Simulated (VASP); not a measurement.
Wanted: the native input for a VASP 6.6.1 run.

| Quantity | Value |
| --- | --- |
| Task | single point |
| Functional | PBE |
| Potentials or basis | VASP PAW PBE potentials, release 64 (Ca_sv, Mn_pv, C, N) |
| Cutoff | 520 eV |
| k mesh | 4 × 4 × 4 |
| Occupations | gaussian, width 0.02 eV |
| Spin | collinear spin, ferromagnetic start |
| Starting moments | [0.0, 4.19, 0.0, 0.0, 0.0, 0.0, 0.0, 0.0, 0.0, 0.0] μB |
| Dipole correction | no |
| Further INCAR settings | ALGO = Normal; EDIFF = 1e-07; NBANDS = 44 |

The structure of CaMnC4N4 lies in POSCAR:

```
CaMnC4N4
1.0
    6.5840677111      0.0000000000      0.0000000000
    0.0000000000      6.5840677111      0.0000000000
    0.0000000000      0.0000000000      6.5840677111
Ca Mn C N
1 1 4 4
Direct
    0.0000000000      0.0000000000      0.0000000000
    0.5000000000      0.5000000000      0.5000000000
    0.2194908350      0.2194908350      0.2194908350
    0.2194908350      0.7805091650      0.7805091650
    0.7805091650      0.2194908350      0.7805091650
    0.7805091650      0.7805091650      0.2194908350
    0.3220869740      0.3220869740      0.3220869740
    0.3220869740      0.6779130260      0.6779130260
    0.6779130260      0.3220869740      0.6779130260
    0.6779130260      0.6779130260      0.3220869740
```

These files were run (other wordings do the same):

INCAR

```
ALGO = Normal
EDIFF = 1E-7
ENCUT = 520
GGA = PE
ISIF = 2
ISMEAR = 0
ISPIN = 2
LASPH = T
LCHARG = F
LMAXMIX = 4
LORBIT = 11
LREAL = F
LWAVE = F
MAGMOM = 0 4.19 0 0 0 0 0 0 0 0
NBANDS = 44
NELM = 150
PREC = Accurate
SIGMA = 0.02
```

KPOINTS

```
k-points
0
Gamma
  4 4 4
```

Potentials or basis: VASP PAW PBE potentials, release 64 (Ca_sv, Mn_pv, C, N).

Run with:

```bash
$ cat potpaw_PBE.64/Ca_sv/POTCAR potpaw_PBE.64/Mn_pv/POTCAR potpaw_PBE.64/C/POTCAR potpaw_PBE.64/N/POTCAR > POTCAR
$ mpirun -np 1 vasp_std > vasp.out
```

Results of the run:

- Pressure: 0.3 GPa
- Largest force: 0.372 eV/Å
- Band gap on the k mesh: 2.50 eV (least direct gap 2.53 eV)
- Net moment: 5.00 μB per cell
- Site moments: Ca +0.00; Mn +4.29; C +0.06; N -0.01 μB
- Valence electrons inside the program's atomic spheres: Ca 8.09; Mn 11.40; C 2.57; N 3.90

Caveat: a cell with one magnetic atom can't hold antiferromagnetic order, which such compounds often take.

Run time: 5.6 min on 1 thread of Intel(R) Xeon(R) Platinum 8375C CPU @ 2.90GHz (Ice Lake), on a shared host, peak memory 0.56 GiB.
